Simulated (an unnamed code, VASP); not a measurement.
AlGa3N4: VASP beside the unnamed code

The input INCAR:

```
ALGO     = Normal         # electronic algorithm
EDIFF    = 1E-6           # SCF threshold, eV
ENCUT    = 600            # plane-wave cutoff, eV
GGA      = PE             # functional
GGA_COMPAT= F            
ISIF     = 2              # what is computed and relaxed
ISMEAR   = -1             # smearing method
LASPH    = T              # aspherical terms in the spheres
LCHARG   = F              # write CHGCAR
LREAL    = F              # projectors in reciprocal space
LWAVE    = F              # write WAVECAR
NBANDS   = 41             # bands
NELM     = 120            # most SCF steps
PREC     = Accurate       # precision mode
SIGMA    = 0.02           # smearing width, eV
```

The input KPOINTS:

```
k-points
0
Gamma
  8 8 4
```

POSCAR

```
AlGa3N4
1.0
    3.1598455348      0.0000000000      0.0000000000
    0.0000000000      3.1598455348      0.0000000000
    0.0000000000      0.0000000000      8.9185800620
Al N Ga
1 4 3
Direct
    0.0000000000      0.0000000000      0.0000000000
    0.0000000000      0.5000000000      0.1176249734
    0.5000000000      0.0000000000      0.3730883803
    0.0000000000      0.5000000000      0.6269116197
    0.5000000000      0.0000000000      0.8823750266
    0.5000000000      0.5000000000      0.2459069663
    0.0000000000      0.0000000000      0.5000000000
    0.5000000000      0.5000000000      0.7540930337
```

Input for the unnamed code:

```yaml
crystal:
  lattice:
    - [3.1598455348, 0.0, 0.0]
    - [0.0, 3.1598455348, 0.0]
    - [0.0, 0.0, 8.918580062]
  atoms:
    - { symbol: Al, position: [0.0, 0.0, 0.0] }
    - { symbol: "N", position: [0.0, 0.5, 0.1176249734] }
    - { symbol: Ga, position: [0.5, 0.5, 0.2459069663] }
    - { symbol: "N", position: [0.5, 0.0, 0.3730883803] }
    - { symbol: Ga, position: [0.0, 0.0, 0.5] }
    - { symbol: "N", position: [0.0, 0.5, 0.6269116197] }
    - { symbol: Ga, position: [0.5, 0.5, 0.7540930337] }
    - { symbol: "N", position: [0.5, 0.0, 0.8823750266] }
kpoints:
  mp_grid: { grid: [8, 8, 4] }
  band_path:
    path:
      - [[0.0, 0.0, 0.0], [0.0, 0.5, 0.0], [0.5, 0.5, 1.125919939628e-33], [0.0, 0.0, 0.0], [6.156418615061e-51, 0.0, 0.5], [6.156418615061e-51, 0.5, 0.5], [0.5, 0.5, 0.5], [6.156418615061e-51, 0.0, 0.5]]
      - [[0.0, 0.5, 0.0], [6.156418615061e-51, 0.5, 0.5]]
      - [[0.5, 0.5, 1.125919939628e-33], [0.5, 0.5, 0.5]]
    npoints: 10
hamiltonian:
  xc: pbe
scf:
  occupations: { method: fermi_dirac, width: 0.02 }
  n_extra_bands: 6
output:
  forces: true
  stress: true
  eigenvalues: true
```

Alike in both runs: task single point; functional PBE; k mesh 8 × 8 × 4; occupations fermi-dirac, width 0.02 eV; no spin polarisation.

```csv
,VASP,unnamed code
version,VASP 6.6.1,unnamed code
potentials or method,"VASP PAW PBE potentials, release 64 (Al, N, Ga_d)","plane waves, PAW"
plane-wave cutoff (eV),600,420
valence electrons in the cell,62,62
```

|  | VASP | unnamed code | unnamed code less VASP |
| --- | --- | --- | --- |
| gap on the k mesh at the Fermi level (eV) | 2.26 | 2.25 | -0.009 |
| pressure (GPa) | 5.6 | 5.8 | +0.19 |
| rms of the force components (eV/Å) | 0.032 | 0.026 | -0.0054 |

Time and hardware:

|  | VASP | unnamed code |
| --- | --- | --- |
| wall time | not given | 8.5 s |
| run on | 1 core | 4 threads |
| processor | virtual AMD Turin | Arm Neoverse V1 |
| launch command | `mpirun -np 1 vasp_std > vasp.out` | `dft run input.yaml --threads 4 --pin off --max-ram 6451MiB --backend cpu --events-out ev --progress --plain --runs-dir out` |

Each run was timed once on a host shared with other jobs, which can slow it. A time includes anything else that the run computed. The unnamed code was a development build.
